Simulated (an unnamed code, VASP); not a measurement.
**One calculation of W, two programs**

```
W
1.0
    -1.43757    1.75703    1.59730
     1.43757   -1.75703    1.59730
     1.43757    1.75703   -1.59730
W
1
Direct
  0.00000 0.00000 0.00000
```

Change from the starting cell: strain -0.1000 x Voigt [1, -1, 0, 0, 0, 0], atoms carried along.

Alike in both runs: task single point; functional r2SCAN; k mesh 20 × 20 × 20; occupations gaussian, width 0.15 eV; no spin polarisation.

```csv
,VASP,unnamed code
version,VASP 6.6.1,unnamed code
potentials or method,"VASP PAW PBE potentials, release 64 (W_sv)","scalar-relativistic, plane waves, PAW"
plane-wave cutoff (eV),520,500
valence electrons in the cell,14,14
```

```tsv
	VASP	unnamed code	unnamed code less VASP
gap on the k mesh at the Fermi level (eV)	none	none	-
pressure (GPa)	1.0	-0.1	-1.14
traceless stress, the component that is largest in VASP (GPa)	26.14	26.13	-0.012
```

VASP's potentials were made for PBE, not for r2SCAN. A gap of «none» marks a metal or a gap that the smearing closes.

Neither program's run includes spin-orbit coupling.

How long it took:

|  | VASP | unnamed code |
| --- | --- | --- |
| wall time | not given | 20 s |
| run on | 1 core | 1 thread |
| processor | Intel Xeon Platinum 8259CL (Skylake/Cascade Lake) | AMD EPYC 7R43 (Zen 3) |
| launch command | `mpirun -np 1 vasp_std > vasp.out` | `dft run input.yaml --threads 1 --pin off --max-ram 2560MiB --backend cpu --events-out ev --progress --plain --runs-dir out` |

Each time is that of a single run on a host shared with other jobs, which can slow it. A time includes anything else that the run computed. The unnamed code was a development build. These times show the scale of the cost.
